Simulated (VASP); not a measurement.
# Ti in VASP: single point with PBE+D3(BJ)

Aim: the single point of Ti with PBE+D3(BJ).

Program: VASP 6.6.1. These are calculated values, not measurements. Logs are shortened: lines on timing, memory, paths and dates and some standing lists are left out, and cuts for length are marked.

**1. The cell of the first run**

The cell holds a slab with vacuum, 16 atoms: a = 5.773 Å, b = 5.773 Å, c = 23.861 Å, α = 90.00°, β = 90.00°, γ = 120.00°.

**2. Single point, PBE+D3(BJ)**

The input, INCAR:

```
PREC     = Accurate       # precision mode
ENCUT    = 520            # plane-wave cutoff, eV
EDIFF    = 1E-7           # SCF threshold, eV
ISMEAR   = 0              # smearing method
SIGMA    = 0.1            # smearing width, eV
LREAL    = Auto         
LASPH    = T              # aspherical terms in the spheres
NELM     = 100            # most SCF steps
ALGO     = Normal         # electronic algorithm
ISIF     = 2              # what is computed and relaxed
LWAVE    = F              # write WAVECAR
LCHARG   = F              # write CHGCAR
LDIPOL   = T            
IDIPOL   = 3            
DIPOL    = 0.5 0.5 0.501
GGA      = PE             # functional
IVDW     = 12             # dispersion correction
NBANDS   = 110            # bands
```

The input, KPOINTS:

```
regular mesh
0
Gamma
  6 6 1
```

The input, POSCAR:

```
Ti
1.0
    5.7729299511      0.0000000000      0.0000000000
   -2.8864649755      4.9995039919      0.0000000000
    0.0000000000      0.0000000000     23.8611234734
Ti
16
Direct
    0.3333333333      0.1666666667      0.3562279877
    0.3333333333      0.6666666667      0.3562279877
    0.8333333333      0.1666666667      0.3562279877
    0.8333333333      0.6666666667      0.3562279877
    0.1666666667      0.3333333333      0.4520759959
    0.1666666667      0.8333333333      0.4520759959
    0.6666666667      0.3333333333      0.4520759959
    0.6666666667      0.8333333333      0.4520759959
    0.3333333333      0.1666666667      0.5516808637
    0.3333333333      0.6666666667      0.5516808637
    0.8333333333      0.1666666667      0.5516808637
    0.8333333333      0.6666666667      0.5516808637
    0.1666666667      0.3333333333      0.6424845335
    0.1666666667      0.8333333333      0.6424845335
    0.6666666667      0.3333333333      0.6424845335
    0.6666666667      0.8333333333      0.6424845335
```

Potentials or basis: VASP PAW PBE potentials, release 64 (Ti_sv).

The run is started by

```bash
$ cat potpaw_PBE.64/Ti_sv/POTCAR > POTCAR
$ mpirun -np 1 vasp_std > vasp.out
```

OUTCAR:

```text
PREC = Accurate
   ENCUT = 520
   EDIFF = 1E-7
   ISMEAR = 0
   LREAL = Auto
   LASPH = T
   NELM = 100
   ISIF = 2
   GGA = PE
   IVDW = 12
 IVDW          = 12

 ion  position               nearest neighbor table
   1  0.333  0.167  0.356-   5 2.83   6 2.83   7 2.83   2 2.89   2 2.89   3 2.89   3 2.89   4 2.89
                             4 2.89
   2  0.333  0.667  0.356-   6 2.83   5 2.83   8 2.83   1 2.89   1 2.89   4 2.89   4 2.89   3 2.89
                             3 2.89
   3  0.833  0.167  0.356-   7 2.83   8 2.83   5 2.83   4 2.89   4 2.89   1 2.89   1 2.89   2 2.89
                             2 2.89
   4  0.833  0.667  0.356-   8 2.83   7 2.83   6 2.83   3 2.89   3 2.89   2 2.89   2 2.89   1 2.89
                             1 2.89
   5  0.167  0.333  0.452-   1 2.83   2 2.83   3 2.83   6 2.89   6 2.89   7 2.89   7 2.89   8 2.89
                             8 2.89   9 2.90  10 2.90  11 2.90
   6  0.167  0.833  0.452-   2 2.83   1 2.83   4 2.83   5 2.89   5 2.89   8 2.89   8 2.89   7 2.89
                             7 2.89  10 2.90   9 2.90  12 2.90
   7  0.667  0.333  0.452-   3 2.83   4 2.83   1 2.83   8 2.89   8 2.89   5 2.89   5 2.89   6 2.89
                             6 2.89  11 2.90  12 2.90   9 2.90
   8  0.667  0.833  0.452-   4 2.83   3 2.83   2 2.83   7 2.89   7 2.89   6 2.89   6 2.89   5 2.89
                             5 2.89  12 2.90  11 2.90  10 2.90
   9  0.333  0.167  0.552-  13 2.73  14 2.73  15 2.73  10 2.89  10 2.89  11 2.89  11 2.89  12 2.89
[... 22 lines left out ...]
 A1 = (   5.7729299511,   0.0000000000,   0.0000000000)
 A2 = (  -2.8864649755,   4.9995039919,   0.0000000000)
 A3 = (   0.0000000000,   0.0000000000,  23.8611234734)

Analysis of symmetry for initial positions (statically):
=====================================================================
 Subroutine PRICEL returns following result:

  LATTYP: Found a hexagonal cell.
 ALAT       =     2.8864649756
 C/A-ratio  =     8.2665556920

  Lattice vectors:

 A1 = (   2.8864649756,   0.0000000000,   0.0000000000)
 A2 = (  -1.4432324877,   2.4997519960,   0.0000000000)
 A3 = (   0.0000000000,   0.0000000000,  23.8611234734)

   4 primitive cells build up your supercell.

 Routine SETGRP: Setting up the symmetry group for a
 hexagonal supercell.

 Subroutine GETGRP returns: Found  6 space group operations
 (whereof  6 operations were pure point group operations)
 out of a pool of 24 trial point group operations.

The static configuration has the point symmetry C_3v.

Analysis of symmetry for dynamics (positions and initial velocities):
=====================================================================
 Subroutine PRICEL returns following result:

  LATTYP: Found a hexagonal cell.
 ALAT       =     2.8864649756
 C/A-ratio  =     8.2665556920

  Lattice vectors:

 A1 = (   2.8864649756,   0.0000000000,   0.0000000000)
 A2 = (  -1.4432324877,   2.4997519960,   0.0000000000)
 A3 = (   0.0000000000,   0.0000000000,  23.8611234734)

   4 primitive cells build up your supercell.

 Routine SETGRP: Setting up the symmetry group for a
 hexagonal supercell.

 Subroutine GETGRP returns: Found  6 space group operations
 (whereof  6 operations were pure point group operations)
 out of a pool of 24 trial point group operations.

The dynamic configuration has the point symmetry C_3v.

 Subroutine INISYM returns: Found  6 space group operations
 (whereof  6 operations are pure point group operations),
 and found     4 'primitive' translations

----------------------------------------------------------------------------------------

                                     Primitive cell

  volume of cell :     172.1687

  direct lattice vectors                    reciprocal lattice vectors
     2.886464976  0.000000000  0.000000000     0.346444529  0.200019842  0.000000000
    -1.443232488  2.499751996  0.000000000     0.000000000  0.400039685  0.000000000
     0.000000000  0.000000000 23.861123473     0.000000000  0.000000000  0.041909175

  length of vectors
     2.886464976  2.886464976 23.861123473     0.400039685  0.400039685  0.041909175

  position of ions in fractional coordinates (direct lattice)
     0.666666667  0.333333333  0.356227988
     0.333333333  0.666666667  0.452075996
     0.666666667  0.333333333  0.551680864
     0.333333333  0.666666667  0.642484534

  ion indices of the primitive-cell ions
   primitive index   ion index
                 1           1
                 2           5
                 3           9
                 4          13

----------------------------------------------------------------------------------------

 KPOINTS: regular mesh

Automatic generation of k-mesh.
 Grid dimensions read from file:
 generate k-points for:    6    6    1

 Generating k-lattice:

  Cartesian coordinates                     Fractional coordinates (reciprocal lattice)
     0.028870377  0.016668320  0.000000000     0.166666667  0.000000000  0.000000000
     0.000000000  0.033336640  0.000000000     0.000000000  0.166666667  0.000000000
     0.000000000  0.000000000  0.041909175     0.000000000  0.000000000  1.000000000

  Length of vectors
     0.033336640  0.033336640  0.041909175

  Shift w.r.t. Gamma in fractional coordinates (k-lattice)
     0.000000000  0.000000000  0.000000000

 Subroutine IBZKPT returns following result:
 ===========================================

 Found      7 irreducible k-points:

 Following reciprocal coordinates:
            Coordinates               Weight
  0.000000  0.000000  0.000000      1.000000
  0.166667 -0.000000  0.000000      6.000000
  0.333333  0.000000  0.000000      6.000000
  0.500000  0.000000  0.000000      3.000000
  0.166667  0.166667  0.000000      6.000000
  0.333333  0.166667  0.000000     12.000000
  0.333333  0.333333  0.000000      2.000000
   k-points           NKPTS =      7   k-points in BZ     NKDIM =      7   number of bands    NBANDS=    110
   number of dos      NEDOS =    301   number of ions     NIONS =     16
   total plane-waves  NPLWV = 414720
   dimension x,y,z NGX =    48 NGY =   48 NGZ =  180
   dimension x,y,z NGXF=    96 NGYF=   96 NGZF=  360
   ions per type =              16
   NGX,Y,Z   is equivalent  to a cutoff of  13.82, 13.82, 12.54 a.u.
   NGXF,Y,Z  is equivalent  to a cutoff of  27.65, 27.65, 25.08 a.u.
 SYSTEM =  unknown system
   PREC   = accura    normal or accurate (medium, high low for compatibility)
   ISTART =      0    job   : 0-new  1-cont  2-samecut
   ICHARG =      2    charge: 1-file 2-atom 10-const
   ISPIN  =      1    spin polarized calculation?
   LNONCOLLINEAR =      F non collinear calculations
   LSORBIT =      F    spin-orbit coupling
   LASPH  =      T    aspherical Exc in radial PAW
   ENCUT  =  520.0 eV  38.22 Ry    6.18 a.u.  10.73 10.73 44.37*2*pi/ulx,y,z
   NELM   =    100;   NELMIN=  2; NELMDL= -5     # of ELM steps
   EDIFF  = 0.1E-06   stopping-criterion for ELM
   LREAL  =      T    real-space projection
   EDIFFG = 0.1E-05   stopping-criterion for IOM
   NSW    =      0    number of steps for IOM
   IBRION =     -1    ionic relax: 0-MD 1-quasi-New 2-CG
   NFREE  =      0    steps in history (QN), initial steepest desc. (CG)
   ISIF   =      2    stress and relaxation
   ISYM   =      2    0-nonsym 1-usesym 2-fastsym
   POTIM  = 0.5000    time-step for ionic-motion
   TEBEG  =    0.0;   TEEND  =   0.0 temperature during run
   PSTRESS=    0.0 pullay stress
   NELECT =     192.0000    total number of electrons
   NUPDOWN=      -1.0000    fix difference up-down
   EMIN   =  10.00;   EMAX   =-10.00  energy-range for DOS
   EFERMI =   0.00;   METHOD = LEGACY
   ISMEAR =     0;   SIGMA  =   0.10  broadening in eV -4-tet -1-fermi 0-gaus
   EFERMI_NEDOS =   21; number of points for ismear=-14 and -15
   IALGO  =     38    algorithm
   IMIX   =      4    mixing-type and parameters
     AMIX     =   0.40;   BMIX     =  1.00
     AMIX_MAG =   1.60;   BMIX_MAG =  1.00
  volume/ion in A,a.u.               =      43.04       290.46
  Fermi-wavevector in a.u.,A,eV,Ry     =   1.069475  2.021014 15.562021  1.143776
  Thomas-Fermi vector in A             =   2.205155
   LORBIT       =      0    0 simple, 1 ext, 2 COOP (PROOUT), +10 PAW based schemes
   GGA     = PE    functional components
   LHFCALC =     F    Hartree Fock is set to
   AEXX    =    0.0000 exact exchange contribution
   IVDW    =    12    specifies the selected vdW correction
   LEPSILON=     F    determine dielectric tensor
   LRPA    =     F    only Hartree local field effects (RPA)
 non-spin polarized calculation
 Gauss-broadening in eV      SIGMA  =   0.10
  energy-cutoff  :      520.00
  volume of cell :      688.67
 maximum number of plane-waves:     18605
 NGX is ok and might be reduce to    48

 dipolmoment           0.000000      0.000000      0.052367 electrons x Angstroem

 number of electron     191.9999997 magnetization

 dipolmoment           0.000000      0.000000     -0.010264 electrons x Angstroem

 Free energy of the ion-electron system (eV)
  ---------------------------------------------------
  ext. energy  EPLUGINS =         0.00000000
  ---------------------------------------------------
  free energy    TOTEN  =      -117.97524170 eV

  energy without entropy =     -117.80418205  energy(sigma->0) =     -117.88971188

 E-fermi :   0.7617     XC(G=0):  -5.3959

 val. band max:        0.7525495502   @ k =   0.3333   0.1667   0.0000
 cond. band min:       0.7629804065   @ k =   0.1667   0.1667   0.0000
 fundamental gap:      0.0104308563
 Fermi energy:         0.7617081909

 k-point     1 :       0.0000    0.0000    0.0000
  band No.  band energies     occupation
      1     -56.1389      2.00000
      2     -56.0833      2.00000
      3     -56.0447      2.00000
      4     -56.0447      2.00000
      5     -56.0447      2.00000
      6     -55.9804      2.00000
[... 766 lines left out ...]
    107       1.0618      0.00002
    108       1.2264      0.00000
 [bands above 108 left out]

------------------------ aborting loop because EDIFF is reached ----------------------------------------

 vacuum level on the upper side and lower side of the slab       (xc-potential included)        -0.121        -0.054

 Edisp (eV)   -7.47766

 E8    (eV) :    -3.6734

  FORCE on cell =-STRESS in cart. coord.  units (eV):
  Direction    XX          YY          ZZ          XY          YZ          ZX
  --------------------------------------------------------------------------------------
  -------------------------------------------------------------------------------------
  Total      -4.15841    -4.15841    -4.84344    -0.00000     0.00000    -0.00000
  in kB      -9.67439    -9.67439   -11.26810    -0.00000     0.00000    -0.00000
  external pressure =      -10.21 kB  Pullay stress =        0.00 kB

 VOLUME and BASIS-vectors are now :
 -----------------------------------------------------------------------------
  energy-cutoff  :      520.00
  volume of cell :      688.67
      direct lattice vectors                 reciprocal lattice vectors
     5.772929951  0.000000000  0.000000000     0.173222265  0.100009921  0.000000000
    -2.886464976  4.999503992  0.000000000     0.000000000  0.200019842  0.000000000
     0.000000000  0.000000000 23.861123473     0.000000000  0.000000000  0.041909175

 POSITION                                       TOTAL-FORCE (eV/Angst)
 -----------------------------------------------------------------------------------
      1.44323      0.83325      8.50000         0.000000      0.000000      0.483372
     -0.00000      3.33300      8.50000         0.000000     -0.000000      0.483372
      4.32970      0.83325      8.50000         0.000000      0.000000      0.483372
      2.88646      3.33300      8.50000         0.000000     -0.000000      0.483372
      0.00000      1.66650     10.78704        -0.000000     -0.000000     -0.469263
     -1.44323      4.16625     10.78704        -0.000000      0.000000     -0.469263
[... 8 lines left out ...]
      2.88646      1.66650     15.33040         0.000000      0.000000     -0.015960
      1.44323      4.16625     15.33040         0.000000      0.000000     -0.015960
 -----------------------------------------------------------------------------------
    total drift:                                0.000000      0.000000      0.018420

  FREE ENERGIE OF THE ION-ELECTRON SYSTEM (eV)
  ---------------------------------------------------
  free  energy   TOTEN  =      -125.4529012920 eV

  energy  without entropy=     -125.2818416446  energy(sigma->0) =     -125.36737147

 vacuum level on the upper side and lower side of the slab         5.182         5.249
```

Wall time 33 min (1 thread of Intel Xeon Platinum 8488C (Sapphire Rapids), shared host); peak memory 0.94 GiB.

What came out:

| Quantity | Value |
| --- | --- |
| Free energy | -125.4529 eV |
| Largest force | 0.483 eV/Å |
| Band gap on the k mesh | zero (bands 96 and 97 overlap by 0.86 eV) |
| Dispersion energy per atom | -0.467 eV |

Forces in eV/Å, atoms in the order of the input:
```
Ti   0.000  0.000  0.483
Ti   0.000  0.000  0.483
Ti   0.000  0.000  0.483
Ti   0.000  0.000  0.483
Ti   0.000  0.000 -0.469
Ti   0.000  0.000 -0.469
Ti   0.000  0.000 -0.469
Ti   0.000  0.000 -0.469
Ti   0.000  0.000  0.002
Ti   0.000  0.000  0.002
Ti   0.000  0.000  0.002
Ti   0.000  0.000  0.002
Ti   0.000  0.000 -0.016
Ti   0.000  0.000 -0.016
Ti   0.000  0.000 -0.016
Ti   0.000  0.000 -0.016
```
